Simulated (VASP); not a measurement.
Runs of VASP 6.6.1 on Pt. The structure is that of space group Fm-3m (No. 225), or close to it. The cells are those of the table. 

```csv
level,U,cell,gap on the mesh (eV),pressure (GPa)
PBE,-,"a = 2.739 Å, angles 60.0°, 1 atom",none,(a)
PBE,-,"a = 2.735 Å, angles 60.0°, 1 atom",none,23.5
PBE+U,Pt d U = 4.0 eV,"a = 2.670 Å, angles 60.0°, 1 atom",none,33.5
PBE,-,"a = 2.720 Å, angles 60.0°, 1 atom",none,(b)
PBE,-,"a = 2.890 Å, angles 60.0°, 1 atom",none,-17.3
```

Alike in all rows: task single point; potentials or basis VASP PAW PBE potentials, release 64 (Pt); no spin polarisation; k mesh 18 × 18 × 18; cutoff (eV) 500; smearing gaussian 0.1 eV.

Task: Estimate the missing entries.

Result: (a) 21.7; (b) 29.9.

Caveats: spin-orbit coupling is left out, which moves the levels of the heavy elements; the cell stands under pressure (at least some runs); U without spin polarisation on a metal has little footing (at least some runs); the U is typed as a test and isn't derived for this compound (at least some runs); the cell stands under tension (at least some runs).

A k mesh can miss the band edges, and the runs leave out spin-orbit coupling on Pt.

A gap of «none» marks levels without a gap at the run's occupations.

Wall-clock times: PBE+U single point, 26 s; PBE single point (4 runs), 25 to 34 s each. They ran on one MPI rank of Intel Xeon Platinum 8259CL (Skylake/Cascade Lake). Launch command: `mpirun -np 1 vasp_std > vasp.out`. This isn't a like-for-like benchmark. The hosts were shared, so the times are rough.
